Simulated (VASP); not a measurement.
# B2O (P-3m1) in VASP: notebook, part 3 of 3

VASP 6.6.1. The steps go on from the part before.

**5. Single point, PBE+D3(BJ) (atoms shifted along a free coordinate)**

INCAR reads:

```
SYSTEM = B2O
ALGO = Normal ; EDIFF = 1E-7
ENCUT = 520 ; GGA = PE
ISIF = 2 ; ISMEAR = 0
IVDW = 12 ; LASPH = .True.
LCHARG = .False. ; LREAL = .False.
LWAVE = .False. ; NBANDS = 21
NELM = 60 ; PREC = Accurate
SIGMA = 0.15
```

KPOINTS reads:

```
k-points
0
Gamma
  18 18 4
  0 0 0
```

POSCAR reads:

```
B2O
1.0
    2.6592436964      0.0000000000      0.0000000000
   -1.3296218482      2.3029725959      0.0000000000
    0.0000000000      0.0000000000     10.1097858032
B O
4 2
Direct
    0.0000000000      0.0000000000      0.4099026039
    0.0000000000      0.0000000000      0.5900973961
    0.6666666667      0.3333333333      0.0137226966
    0.3333333333      0.6666666667      0.9862773034
    0.6666666667      0.3333333333      0.3525784977
    0.3333333333      0.6666666667      0.6474215023
```

Potentials or basis: VASP PAW PBE potentials, release 64 (B, O).

Launch:

```sh
$ cat potpaw_PBE.64/B/POTCAR potpaw_PBE.64/O/POTCAR > POTCAR
$ mpirun -np 1 vasp_std > vasp.out
```

OUTCAR:

```text
SYSTEM = B2O
   EDIFF = 1E-7
   ENCUT = 520
   GGA = PE
   ISIF = 2
   ISMEAR = 0
   IVDW = 12
   LASPH = .True.
   LREAL = .False.
   NELM = 60
   PREC = Accurate
 IVDW          = 12

 ion  position               nearest neighbor table
   1  0.000  0.000  0.410-   5 1.64   5 1.64   5 1.64   2 1.82
   2  0.000  0.000  0.590-   6 1.64   6 1.64   6 1.64   1 1.82
   3  0.667  0.333  0.014-   4 1.56   4 1.56   4 1.56
   4  0.333  0.667  0.986-   3 1.56   3 1.56   3 1.56
   5  0.667  0.333  0.353-   1 1.64   1 1.64   1 1.64
   6  0.333  0.667  0.647-   2 1.64   2 1.64   2 1.64

  LATTYP: Found a hexagonal cell.
 ALAT       =     2.6592436964
 C/A-ratio  =     3.8017522865

  Lattice vectors:

 A1 = (   2.6592436964,   0.0000000000,   0.0000000000)
 A2 = (  -1.3296218482,   2.3029725959,   0.0000000000)
 A3 = (   0.0000000000,   0.0000000000,  10.1097858032)

Analysis of symmetry for initial positions (statically):
[... 182 lines left out ...]

 val. band max:        2.6166444073   @ k =   0.3333   0.0556   0.2500
 cond. band min:       2.8727728567   @ k =   0.0000   0.3889   0.2500
 fundamental gap:      0.2561284494
 Fermi energy:         2.7484289926

 k-point     1 :       0.0000    0.0000    0.0000
  band No.  band energies     occupation
      1     -19.9221      2.00000
      2     -19.5135      2.00000
      3      -8.8090      2.00000
      4      -7.0572      2.00000
      5      -3.0403      2.00000
      6      -2.2696      2.00000
[... 565 lines left out ...]
     20      12.7934      0.00000
     21      13.4504      0.00000

 [... further k-points ...]

------------------------ aborting loop because EDIFF is reached ----------------------------------------

 Edisp (eV)   -0.70728

 E8    (eV) :    -0.2161

  FORCE on cell =-STRESS in cart. coord.  units (eV):
  Direction    XX          YY          ZZ          XY          YZ          ZX
  --------------------------------------------------------------------------------------
  -------------------------------------------------------------------------------------
  Total      -3.69292    -3.69292    -3.50322     0.00000    -0.00000     0.00000
  in kB     -95.56346   -95.56346   -90.65448     0.00000    -0.00000     0.00000
  external pressure =      -93.93 kB  Pullay stress =        0.00 kB

 VOLUME and BASIS-vectors are now :
 -----------------------------------------------------------------------------
  energy-cutoff  :      520.00
  volume of cell :       61.91
      direct lattice vectors                 reciprocal lattice vectors
     2.659243696  0.000000000  0.000000000     0.376046769  0.217110703  0.000000000
    -1.329621848  2.302972596  0.000000000     0.000000000  0.434221407  0.000000000
     0.000000000  0.000000000 10.109785803     0.000000000  0.000000000  0.098914064

 POSITION                                       TOTAL-FORCE (eV/Angst)
 -----------------------------------------------------------------------------------
      0.00000      0.00000      4.14403         0.000000     -0.000000      0.229202
      0.00000      0.00000      5.96576        -0.000000      0.000000     -0.229202
      1.32962      0.76766      0.13873        -0.000000      0.000000     -0.143038
     -0.00000      1.53532      9.97105        -0.000000     -0.000000      0.143038
      1.32962      0.76766      3.56449         0.000000     -0.000000      0.912415
     -0.00000      1.53532      6.54529        -0.000000      0.000000     -0.912415
 -----------------------------------------------------------------------------------
    total drift:                                0.000000     -0.000000      0.000000

  FREE ENERGIE OF THE ION-ELECTRON SYSTEM (eV)
  ---------------------------------------------------
  free  energy   TOTEN  =       -40.1611918379 eV

  energy  without entropy=      -40.1551882783  energy(sigma->0) =      -40.15819006
```

stdout:

```text
POSCAR found type information on POSCAR B O
 POSCAR found :  2 types and       6 ions
 scaLAPACK will be used
 LDA part: xc-table for (Slater+PW92), standard interpolation
 POSCAR, INCAR and KPOINTS ok, starting setup
 FFT: planning ... GRIDC
 FFT: planning ... GRID_SOFT
 FFT: planning ... GRID
 WAVECAR not read
 entering main loop
```

Wall time 4.2 min (1 thread of Intel Xeon 8481C, shared host); peak memory 0.27 GiB.

Results:

* Free energy: -40.1612 eV
* Pressure: -9.4 GPa
* Largest force: 0.912 eV/Å
* Band gap on the k mesh: zero (bands 12 and 13 overlap by 3.43 eV)
* Dispersion energy per atom: -0.118 eV

Forces in eV/Å, atoms in the order of the input:
```
B    0.000  0.000  0.229
B    0.000  0.000 -0.229
B    0.000  0.000 -0.143
B    0.000  0.000  0.143
O    0.000  0.000  0.912
O    0.000  0.000 -0.912
```

Caveat: the cell differs from its parent crystal (atoms shifted along a free coordinate); the cell stands under tension.

**6. The runs side by side**

```csv
cell,gap on the mesh (eV),pressure (GPa),largest force (eV/Å)
"a = 2.421, b = 2.421, c = 9.203 Å, angles 90.0, 90.0, 120.0°, 6 atoms, atomic positions A",none,39.9,2.73
"a = 2.497, b = 2.497, c = 9.494 Å, angles 90.0, 90.0, 120.0°, 6 atoms, atomic positions B",none,24.1,1.66
"a = 2.659, b = 2.659, c = 10.110 Å, angles 90.0, 90.0, 120.0°, 6 atoms, atomic positions C",none,-8.0,0.91
"a = 2.659, b = 2.659, c = 10.110 Å, angles 90.0, 90.0, 120.0°, 6 atoms, atomic positions B",none,-9.4,0.91
```

Alike in all rows: task single point; level PBE+D3(BJ); potentials or basis VASP PAW PBE potentials, release 64 (B, O); no spin polarisation; k mesh 18 × 18 × 4; cutoff (eV) 520; smearing gaussian 0.15 eV.

Caveats: forces of over 1 eV/Å act on the atoms, so gaps and moduli don't describe the material at rest (at least some runs); the cell stands under tension (at least some runs); the stress differs along the axes, from 22 to 49 GPa (at least some runs); the stress differs along the axes, from 7 to 33 GPa (at least some runs).

Total energies depend on the potentials used, so only differences within one code and one set of settings carry meaning.

The gap in the log of VASP goes by the Fermi energy; the results here count the filled bands.